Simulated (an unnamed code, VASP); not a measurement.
# SiNi3: VASP beside the unnamed code

POSCAR

```
SiNi3
1.0
    3.5420000000      0.0000000000      0.0000000000
    0.0000000000      3.5420000000      0.0000000000
    0.0000000000      0.0000000000      3.5420000000
Ni Si
3 1
Direct
    0.5000000000      0.5000000000      0.0000000000
    0.5000000000      0.0000000000      0.5000000000
    0.0000000000      0.5000000000      0.5000000000
    0.0000000000      0.0000000000      0.0000000000
```

INCAR.step1

```
  PREC = Accurate
  ENCUT = 760
  ISMEAR = -1
  SIGMA = 0.05
  LREAL = F
  LASPH = T
  NELM = 200
  ISPIN = 2
  MAGMOM = 1 1 1 0
  LMAXMIX = 4
  NBANDS = 41
  GGA = PE
  ALGO = Normal
  EDIFF = 1E-5
  LWAVE = T
  LCHARG = F
  GGA_COMPAT = F
```

INCAR.step2

```
  PREC = Accurate
  ENCUT = 760
  EDIFF = 1E-6
  ISMEAR = -1
  SIGMA = 0.05
  LREAL = F
  LASPH = T
  NELM = 200
  ALGO = Normal
  ISIF = 2
  LWAVE = F
  LCHARG = T
  ISPIN = 2
  MAGMOM = 1 1 1 0
  LORBIT = 11
  LMAXMIX = 4
  METAGGA = R2SCAN
  LMIXTAU = T
  LELF = T
  LVHAR = T
  NBANDS = 41
  ISTART = 1
  GGA_COMPAT = F
```

File KPOINTS:

```
regular mesh
0
Gamma
  8 8 8
```

File input.yaml:

```yaml
crystal:
  lattice:
    - [3.542, 0.0, 0.0]
    - [0.0, 3.542, 0.0]
    - [0.0, 0.0, 3.542]
  atoms:
    - { symbol: Ni, position: [0.5, 0.5, 0.0], spin: 1.0 }
    - { symbol: Ni, position: [0.5, 0.0, 0.5], spin: 1.0 }
    - { symbol: Ni, position: [0.0, 0.5, 0.5], spin: 1.0 }
    - { symbol: Si, position: [0.0, 0.0, 0.0] }
hamiltonian:
  xc: r2scan
  pseudopotentials: { kind: paw }
magnetization:
  spin_polarized: true
kpoints:
  mp_grid: { grid: [8, 8, 8] }
scf:
  occupations: { method: fermi_dirac, width: 0.05 }
output:
  forces: true
  stress: true
  eigenvalues: true
  write_density: true
  write_potential: true
  elf: true
  volumetric_format: npy
```

Alike in both runs: task single point; functional r2SCAN; k mesh 8 × 8 × 8; occupations fermi-dirac, width 0.05 eV; collinear spin.

|  | VASP | unnamed code |
| --- | --- | --- |
| version | VASP 6.6.1 | unnamed code |
| potentials or method | VASP PAW PBE potentials, release 64 (Ni_sv_GW, Si) | unnamed-code PAW |
| plane-wave cutoff (eV) | 760 | 500 |
| valence electrons in the cell | 58 | 58 |

VASP gave:

```
gap on the k mesh at the Fermi level (eV)                     : none
pressure (GPa)                                                : -14.2
net moment per atom (μB)                                      : 0.00
size of the moment on the site where the two differ most (μB) : 0.00
```

Problem. Estimate the unnamed code's values.

Solution. gap on the k mesh at the Fermi level (eV): none; pressure (GPa): -13.6; net moment per atom (μB): 0.04; size of the moment on the site where the two differ most (μB): 0.07.

VASP's potentials were made for PBE, not for r2SCAN. Site moments also hang on the region over which each program counts them. A gap of «none» marks a metal or a gap that the smearing closes.

Noted on the unnamed code's run: the magnetic or orbital state may not be the lowest.

Cost of the runs:

- unnamed code: 37 s of wall time on 1 thread of an Intel Xeon at 2.3 GHz, started by `dft run input.yaml --threads 1 --pin off --max-ram 3584MiB --backend cpu --events-out ev --progress --plain --runs-dir out`.

Each time is that of a single run on a shared host, so it is rough. A time includes anything else that the run computed. The unnamed code was a development build.
